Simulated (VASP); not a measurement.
# MgO (Fm-3m) in VASP: G0W0 quasiparticle levels with PBE

Aim: the G0W0 quasiparticle levels of MgO with PBE.

Everything below comes from runs of VASP 6.6.1. Logs are shortened: lines on timing, memory, paths and dates and some standing lists are left out, and cuts for length are marked.

### Step 1. The cell of the first run

It takes space group Fm-3m (No. 225, cubic). The conventional cell has a = 4.204 Å, b = 4.204 Å, c = 4.204 Å, α = 90.00°, β = 90.00°, γ = 90.00°. Within 2.8 Å of Mg (site symmetry m-3m) lie 6 O at 2.10 Å. Within 2.8 Å of O (site symmetry m-3m) lie 6 Mg at 2.10 Å.

### Step 2. G0W0 quasiparticle levels, PBE

The input, POSCAR:

```
MgO
1.0
    0.0000000000      2.1021680256      2.1021680256
    2.1021680256      0.0000000000      2.1021680256
    2.1021680256      2.1021680256      0.0000000000
Mg O
1 1
Direct
    0.0000000000      0.0000000000      0.0000000000
    0.5000000000      0.5000000000      0.5000000000
```

The input, INCAR.step1:

```
SYSTEM = MgO
PREC     = Accurate       ! precision mode
ENCUT    = 500            ! plane-wave cutoff, eV
EDIFF    = 1E-8           ! SCF threshold, eV
ISMEAR   = 0              ! smearing method
SIGMA    = 0.01           ! smearing width, eV
LREAL    = .False.        ! projectors in reciprocal space
LASPH    = .True.         ! aspherical terms in the spheres
NELM     = 60             ! most SCF steps
ALGO     = Normal         ! electronic algorithm
LWAVE    = .True.         ! write WAVECAR
LCHARG   = .False.        ! write CHGCAR
GGA      = PE             ! functional
```

The input, INCAR.step2:

```
SYSTEM = MgO
PREC     = Accurate       ! precision mode
ENCUT    = 500            ! plane-wave cutoff, eV
EDIFF    = 1E-8           ! SCF threshold, eV
ISMEAR   = 0              ! smearing method
SIGMA    = 0.01           ! smearing width, eV
LREAL    = .False.        ! projectors in reciprocal space
LASPH    = .True.         ! aspherical terms in the spheres
NELM     = 1              ! most SCF steps
ALGO     = Exact          ! electronic algorithm
LWAVE    = .True.         ! write WAVECAR
LCHARG   = .False.        ! write CHGCAR
GGA      = PE             ! functional
NBANDS   = 34             ! bands
LOPTICS  = .True.         ! frequency-dependent dielectric function
ISTART   = 1
```

The input, INCAR.step3:

```
SYSTEM = MgO
PREC     = Accurate       ! precision mode
ENCUT    = 500            ! plane-wave cutoff, eV
EDIFF    = 1E-8           ! SCF threshold, eV
ISMEAR   = 0              ! smearing method
SIGMA    = 0.01           ! smearing width, eV
LREAL    = .False.        ! projectors in reciprocal space
LASPH    = .True.         ! aspherical terms in the spheres
ALGO     = EVGW0          ! electronic algorithm
LWAVE    = .False.        ! write WAVECAR
LCHARG   = .False.        ! write CHGCAR
GGA      = PE             ! functional
NELMGW   = 1            
NBANDS   = 34             ! bands
ENCUTGW  = 150.0          ! cutoff of the response function
NOMEGA   = 96             ! frequency points
PRECFOCK = Fast         
ISTART   = 1            
NBANDSGW = 12           
OMEGAMAX = 30
```

The input, KPOINTS:

```
Automatic mesh
0
Gamma
  8 8 8
  0 0 0
```

Potentials or basis: VASP PAW PBE potentials, release 64 (Mg_GW, O_GW).

Command:

```console
$ cat potpaw_PBE.64/Mg_GW/POTCAR potpaw_PBE.64/O_GW/POTCAR > POTCAR
$ cp INCAR.step1 INCAR
$ mpirun -np 1 vasp_std > vasp.out
$ cp INCAR.step2 INCAR
$ mpirun -np 1 vasp_std > vasp.out
$ cp INCAR.step3 INCAR
$ mpirun -np 1 vasp_std > vasp.out
```

OUTCAR:

```text
SYSTEM = MgO
   PREC = Accurate
   ENCUT = 500
   EDIFF = 1E-8
   ISMEAR = 0
   LREAL = .False.
   LASPH = .True.
   GGA = PE
   NELMGW = 1
   ENCUTGW = 150.0
   PRECFOCK = Fast
   ISTART = 1

 ion  position               nearest neighbor table
   1  0.000  0.000  0.000-   2 2.10   2 2.10   2 2.10   2 2.10   2 2.10   2 2.10
   2  0.500  0.500  0.500-   1 2.10   1 2.10   1 2.10   1 2.10   1 2.10   1 2.10

  LATTYP: Found a face centered cubic cell.
 ALAT       =     4.2043360512

  Lattice vectors:

 A1 = (   0.0000000000,   2.1021680256,   2.1021680256)
 A2 = (   2.1021680256,   0.0000000000,   2.1021680256)
 A3 = (   2.1021680256,   2.1021680256,   0.0000000000)

Analysis of symmetry for initial positions (statically):
=====================================================================
 Subroutine PRICEL returns:
 Original cell was already a primitive cell.

 Routine SETGRP: Setting up the symmetry group for a
 face centered cubic supercell.

 Subroutine GETGRP returns: Found 48 space group operations
 (whereof 48 operations were pure point group operations)
 out of a pool of 48 trial point group operations.

The static configuration has the point symmetry O_h .

Analysis of symmetry for dynamics (positions and initial velocities):
=====================================================================
 Subroutine PRICEL returns:
 Original cell was already a primitive cell.

 Routine SETGRP: Setting up the symmetry group for a
 face centered cubic supercell.

 Subroutine GETGRP returns: Found 48 space group operations
 (whereof 48 operations were pure point group operations)
 out of a pool of 48 trial point group operations.

The dynamic configuration has the point symmetry O_h .

 Subroutine INISYM returns: Found 48 space group operations
 (whereof 48 operations are pure point group operations),
 and found     1 'primitive' translations

----------------------------------------------------------------------------------------

                                     Primitive cell

  volume of cell :      18.5794

  direct lattice vectors                    reciprocal lattice vectors
     0.000000000  2.102168026  2.102168026    -0.237849684  0.237849684  0.237849684
     2.102168026  0.000000000  2.102168026     0.237849684 -0.237849684  0.237849684
     2.102168026  2.102168026  0.000000000     0.237849684  0.237849684 -0.237849684

  length of vectors
     2.972914532  2.972914532  2.972914532     0.411967737  0.411967737  0.411967737

  position of ions in fractional coordinates (direct lattice)
     0.000000000  0.000000000  0.000000000
     0.500000000  0.500000000  0.500000000

  ion indices of the primitive-cell ions
   primitive index   ion index
                 1           1
                 2           2

----------------------------------------------------------------------------------------

 KPOINTS: Automatic mesh

Automatic generation of k-mesh.
 Grid dimensions read from file:
 generate k-points for:    8    8    8

 Generating k-lattice:

  Cartesian coordinates                     Fractional coordinates (reciprocal lattice)
    -0.029731210  0.029731210  0.029731210     0.125000000  0.000000000  0.000000000
     0.029731210 -0.029731210  0.029731210     0.000000000  0.125000000  0.000000000
     0.029731210  0.029731210 -0.029731210     0.000000000  0.000000000  0.125000000

  Length of vectors
     0.051495967  0.051495967  0.051495967

  Shift w.r.t. Gamma in fractional coordinates (k-lattice)
     0.000000000  0.000000000  0.000000000

 Subroutine IBZKPT returns following result:
 ===========================================

 Found     29 irreducible k-points:

 Following reciprocal coordinates:
            Coordinates               Weight
  0.000000  0.000000  0.000000      1.000000
  0.125000  0.000000  0.000000      8.000000
  0.250000  0.000000  0.000000      8.000000
  0.375000  0.000000  0.000000      8.000000
  0.500000  0.000000  0.000000      4.000000
  0.125000  0.125000  0.000000      6.000000
[... 16 lines left out ...]
  0.500000  0.250000  0.125000     48.000000
 -0.375000  0.250000  0.125000     24.000000
 [... further k-points ...]
   k-points           NKPTS =     29   k-points in BZ     NKDIM =    512   number of bands    NBANDS=     34
   number of dos      NEDOS =    301   number of ions     NIONS =      2
   total plane-waves  NPLWV =  13824
   dimension x,y,z NGX =    24 NGY =   24 NGZ =   24
   dimension x,y,z NGXF=    48 NGYF=   48 NGZF=   48
   ions per type =               1   1
   NGX,Y,Z   is equivalent  to a cutoff of  13.42, 13.42, 13.42 a.u.
   NGXF,Y,Z  is equivalent  to a cutoff of  26.84, 26.84, 26.84 a.u.
 SYSTEM =  MgO
   PREC   = accura    normal or accurate (medium, high low for compatibility)
   ISTART =      1    job   : 0-new  1-cont  2-samecut
   ICHARG =      0    charge: 1-file 2-atom 10-const
   ISPIN  =      1    spin polarized calculation?
   LNONCOLLINEAR =      F non collinear calculations
   LSORBIT =      F    spin-orbit coupling
   LASPH  =      T    aspherical Exc in radial PAW
   ENCUT  =  500.0 eV  36.75 Ry    6.06 a.u.   5.42  5.42  5.42*2*pi/ulx,y,z
   NELM   =     60;   NELMIN=  2; NELMDL=  0     # of ELM steps
   EDIFF  = 0.1E-07   stopping-criterion for ELM
   LREAL  =      F    real-space projection
   EDIFFG = 0.1E-06   stopping-criterion for IOM
   NSW    =      0    number of steps for IOM
   IBRION =     -1    ionic relax: 0-MD 1-quasi-New 2-CG
   NFREE  =      0    steps in history (QN), initial steepest desc. (CG)
   ISIF   =      0    stress and relaxation
   ISYM   =      3    0-nonsym 1-usesym 2-fastsym
   POTIM  = 0.5000    time-step for ionic-motion
   TEBEG  =    0.0;   TEEND  =   0.0 temperature during run
   PSTRESS=    0.0 pullay stress
   NELECT =       8.0000    total number of electrons
   NUPDOWN=      -1.0000    fix difference up-down
   EMIN   =  10.00;   EMAX   =-10.00  energy-range for DOS
   EFERMI =   0.00;   METHOD = LEGACY
   ISMEAR =     0;   SIGMA  =   0.01  broadening in eV -4-tet -1-fermi 0-gaus
   EFERMI_NEDOS =   21; number of points for ismear=-14 and -15
   IALGO  =     38    algorithm
   IMIX   =      4    mixing-type and parameters
     AMIX     =   0.40;   BMIX     =  1.00
     AMIX_MAG =   1.60;   BMIX_MAG =  1.00
  volume/ion in A,a.u.               =       9.29        62.69
  Fermi-wavevector in a.u.,A,eV,Ry     =   1.236215  2.336108 20.792804  1.528228
  Thomas-Fermi vector in A             =   2.370833
   LORBIT       =      0    0 simple, 1 ext, 2 COOP (PROOUT), +10 PAW based schemes
   GGA     = PE    functional components
   LHFCALC =     T    Hartree Fock is set to
   PRECFOCK=fast      Normal, Fast or Accurate (Low or Medium for compatibility)
   ENCUT4O =  -1.0   cutoff for four orbital integrals eV
   NKREDX  =     1    reduce k-point grid by
   NKREDY  =     1    reduce k-point grid by
   NKREDZ  =     1    reduce k-point grid by
   AEXX    =    1.0000 exact exchange contribution
   HFSCREEN=    0.0000 screening length (either q_TF or 0.3 A-1)
   HFSCREENC=   0.0000 screening length for correlation (either q_TF or 0.3 A-1)
   ENCUTFOCK=  -1.0 apply spherical cutoff to Coloumb kernel
   IVDW    =     0    specifies the selected vdW correction
   LEPSILON=     F    determine dielectric tensor
   LRPA    =     F    only Hartree local field effects (RPA)
   LRPAFORCE           =     F    calculate RPA forces
   ENCUTGW             = 150.0    cutoff for response function in eV
   ENCUTGWSOFT         = 120.0    soft cutoff for Coulomb kernel in GW response function in eV
   ENCUTLF             =  -1.0    cutoff for local field effects
   NELMGW              =     1    number of iterations in solving QP/BSE equation
   NELMHF              =     1    number of iterations in the inner HF iteration
   NKREDLFX            =     1    NKREDLFY  =   1   NKREDLFZ  =   1
 non-spin polarized calculation
 Gauss-broadening in eV      SIGMA  =   0.01
  energy-cutoff  :      500.00
  volume of cell :       18.58
 maximum number of plane-waves:       489
 NGX is ok and might be reduce to    24
  NGX = 14; NGY = 14; NGZ = 14
   NGX = 11   NGY = 11   NGZ = 11
 maximum number of plane-waves:        84
 NGX is ok and might be reduce to    14

 QP shifts <psi_nk| G(iteration)W_0 |psi_nk>: iteration 1
 for sc-GW calculations column KS-energies equals QP-energies in previous step
 and V_xc(KS)=  KS-energies - (<T + V_ion + V_H > + <T+V_H+V_ion>^1  + <V_x>^1)

 k-point   1 :       0.0000    0.0000    0.0000
  band No.  KS-energies  QP-energies   sigma(KS)   V_xc(KS)     V^pw_x(r,r')   Z            occupation Imag(sigma)

      1     -14.0735     -16.0567     -21.0098     -18.1205     -29.9078       0.6864       2.0000       1.1750
      2       3.2233       2.1705     -21.0785     -19.7386     -25.2264       0.7858       2.0000       0.0834
      3       3.2233       2.1705     -21.0785     -19.7386     -25.2264       0.7858       2.0000       0.0834
      4       3.2233       2.1705     -21.0785     -19.7386     -25.2264       0.7858       2.0000       0.0834
      5       8.0033       9.3998     -10.5553     -12.2125      -7.4977       0.8427       0.0000      -0.0513
      6      19.0620      20.5274      -7.3041      -9.0659      -3.0977       0.8317       0.0000      -0.1021
      7      19.0620      20.5274      -7.3041      -9.0659      -3.0977       0.8317       0.0000      -0.1021
      8      19.0620      20.5274      -7.3041      -9.0659      -3.0977       0.8317       0.0000      -0.1021
      9      22.9937      23.6009      -7.1477      -7.9373      -1.6847       0.7691       0.0000      -0.4514
     10      24.7749      26.5990      -7.6649      -9.8788      -3.2649       0.8239       0.0000      -0.1717
     11      24.7749      26.5990      -7.6649      -9.8788      -3.2649       0.8239       0.0000      -0.1717
     12      27.3733      29.0720      -7.3573      -9.4963      -1.8751       0.7942       0.0000      -0.4740

 k-point   2 :       0.1250    0.0000    0.0000
  band No.  KS-energies  QP-energies   sigma(KS)   V_xc(KS)     V^pw_x(r,r')   Z            occupation Imag(sigma)
[... 353 lines left out ...]
      1     -12.6251     -14.6487     -22.4774     -19.6572     -31.2181       0.7175       2.0000       1.0913
      2      -0.7988      -2.4491     -17.4118     -15.2539     -21.7767       0.7648       2.0000       0.1307
      3       1.2771      -0.1307     -19.0504     -17.2407     -23.2508       0.7779       2.0000       0.1007
      4       2.2294       0.9812     -20.1851     -18.5870     -24.4267       0.7811       2.0000       0.0916
      5      12.9360      14.5018      -9.8676     -11.7563      -6.1574       0.8290       0.0000      -0.0726
      6      15.4777      17.5259     -11.9914     -14.5571      -7.9138       0.7983       0.0000      -0.0992
      7      16.7592      18.4684      -7.8885      -9.9395      -3.8230       0.8333       0.0000      -0.0856
      8      20.1410      21.9045      -8.3167     -10.4990      -3.7674       0.8081       0.0000      -0.1433
      9      23.8020      25.2739      -7.8450      -9.6653      -2.8572       0.8086       0.0000      -0.3482
     10      25.3442      26.9029      -8.2323     -10.1936      -2.9070       0.7947       0.0000      -0.4339
     11      29.4098      30.9440      -6.9329      -8.7828      -1.6338       0.8294       0.0000      -0.6965
     12      32.0542      34.3107      -8.6413     -11.2985      -3.4432       0.8492       0.0000      -0.7932

 [... further k-points ...]
```

It took 4.2 min on 1 thread of Intel Xeon Platinum 8488C (Sapphire Rapids), shared host; peak memory 0.43 GiB.

What came out:

| Quantity | Value |
| --- | --- |
| Quasiparticle gap | 7.23 eV |
| Least direct quasiparticle gap | 7.23 eV |
| Band gap of the starting levels on the mesh | 4.78 eV |
| Least direct gap of the starting levels on the mesh | 4.78 eV |

Caveat: bands, screening cutoff and mesh are small and nothing is extrapolated, so the quasiparticle values aren't converged.
